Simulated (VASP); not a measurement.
Input of a VASP 6.6.1 run:

The input INCAR:

```
SYSTEM = AlNi
PREC     = Accurate       ! precision mode
ENCUT    = 600            ! plane-wave cutoff, eV
EDIFF    = 1E-6           ! SCF threshold, eV
ISMEAR   = 0              ! smearing method
SIGMA    = 0.1            ! smearing width, eV
LREAL    = .FALSE.        ! projectors in reciprocal space
LASPH    = .TRUE.         ! aspherical terms in the spheres
NELM     = 120            ! most SCF steps
ALGO     = Normal         ! electronic algorithm
ISIF     = 2              ! what is computed and relaxed
LWAVE    = .FALSE.        ! write WAVECAR
LCHARG   = .FALSE.        ! write CHGCAR
GGA      = PS             ! functional
NBANDS   = 14             ! bands
GGA_COMPAT= .FALSE.
```

KPOINTS

```
Automatic mesh
0
G
  14 14 14
  0 0 0
```

The input POSCAR:

```
AlNi
1.0
    2.8620229932      0.0000000000      0.0000000000
    0.0000000000      2.8620229932      0.0000000000
    0.0000000000      0.0000000000      2.8620229932
Ni Al
1 1
Direct
    0.0000000000      0.0000000000      0.0000000000
    0.5000000000      0.5000000000      0.5000000000
```

Potentials or basis: VASP PAW PBE potentials, release 64 (Ni, Al).

Launch:

```bash
$ cat potpaw_PBE.64/Ni/POTCAR potpaw_PBE.64/Al/POTCAR > POTCAR
$ mpirun -np 1 vasp_std > vasp.out
```

(1) Estimate the band gap on the k mesh.

(2) What does it give for the pressure?

Results:

(1) zero (an odd number of electrons rules out a gap without spin polarisation).

(2) 0.2 GPa.

Caveat: the PAW data sets were made with another functional, which shifts forces and pressure a little.

Run time: the PBEsol single point behind this (2 atoms in its input) took 21 s of wall time on one MPI rank of Intel Xeon 8481C. The host was shared with other jobs, which can slow a run.
